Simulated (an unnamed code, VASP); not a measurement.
Two plane-wave programs on Ga

Contents of POSCAR:

```
Ga
1.0
    1.3830000000     -4.0265000000      0.0000000000
    1.3830000000      4.0265000000      0.0000000000
   -0.1174500000      0.0000000000      3.3299300000
Ga
2
Direct
    0.8690000000      0.1310000000      0.2500000000
    0.1310000000      0.8690000000      0.7500000000
```

The input INCAR.step1:

```
ALGO = Normal
EDIFF = 1E-4
ENCUT = 520
GGA = PE
ISMEAR = -1
LASPH = T
LCHARG = F
LREAL = F
LWAVE = T
NBANDS = 20
NELM = 80
PREC = Accurate
SIGMA = 0.03
```

The input INCAR.step2:

```
ALGO = Normal
EDIFF = 1E-8
ENCUT = 520
ISIF = 2
ISMEAR = -1
ISTART = 1
LASPH = T
LCHARG = F
LEFG = T
LMIXTAU = T
LREAL = F
LWAVE = F
METAGGA = R2SCAN
NBANDS = 20
NELM = 80
PREC = Accurate
SIGMA = 0.03
```

The input KPOINTS:

```
k-points
0
Gamma
  14 14 11
```

Input for the unnamed code:

```yaml
crystal:
  lattice:
    - [1.383, -4.0265, 0.0]
    - [1.383, 4.0265, 0.0]
    - [-0.11745, 0.0, 3.32993]
  atoms:
    - { symbol: Ga, position: [0.869, 0.131, 0.25] }
    - { symbol: Ga, position: [0.131, 0.869, 0.75] }
kpoints:
  mp_grid: { grid: [14, 14, 11] }
  band_path:
    path:
      - [0.0, 0.0, 0.0]
      - [-0.5, 0.5, 0.0]
      - [-0.5, 0.5, 0.5]
      - [0.0, 0.0, 0.5]
      - [0.0, 0.0, 0.0]
      - [-0.5, 0.0, 0.5]
      - [0.0, 0.0, 0.0]
      - [-0.5, 0.0, 0.0]
    npoints: 5
scf:
  occupations: { method: fermi_dirac, width: 0.03 }
hamiltonian:
  xc: r2scan
  pseudopotentials: { kind: paw }
output:
  forces: true
  stress: true
  eigenvalues: true
  efg: { contact_densities: true }
```

Alike in both runs: task electric field gradients; functional r2SCAN; k mesh 14 × 14 × 11; occupations fermi-dirac, width 0.03 eV; no spin polarisation.

|  | VASP | unnamed code |
| --- | --- | --- |
| version | VASP 6.6.1 | unnamed code |
| potentials or method | VASP PAW PBE potentials, release 64 (Ga_d) | PAW with the unnamed code's default frozen-core files, scalar-relativistic |
| plane-wave cutoff (eV) | 520 | 500 |
| valence electrons in the cell | 26 | 26 |

The unnamed code gave:

| Quantity | Value |
| --- | --- |
| pressure (GPa) | -1.3 |
| traceless stress, the component that is largest in VASP (GPa) | 0.40 |
| rms of the force components (eV/Å) | 0.118 |
| size of Vzz on the site where it differs most (V/Å²) | 31.0 |

Task: What did VASP give for the same quantities?

Result: Pressure (GPa): -1.2; traceless stress, the component that is largest in VASP (GPa): 0.37; rms of the force components (eV/Å): 0.113; size of Vzz on the site where it differs most (V/Å²): 28.7.

VASP's potentials were made for PBE, not for r2SCAN. Atom by atom the forces differ by 0.005 eV/Å (rms over components).
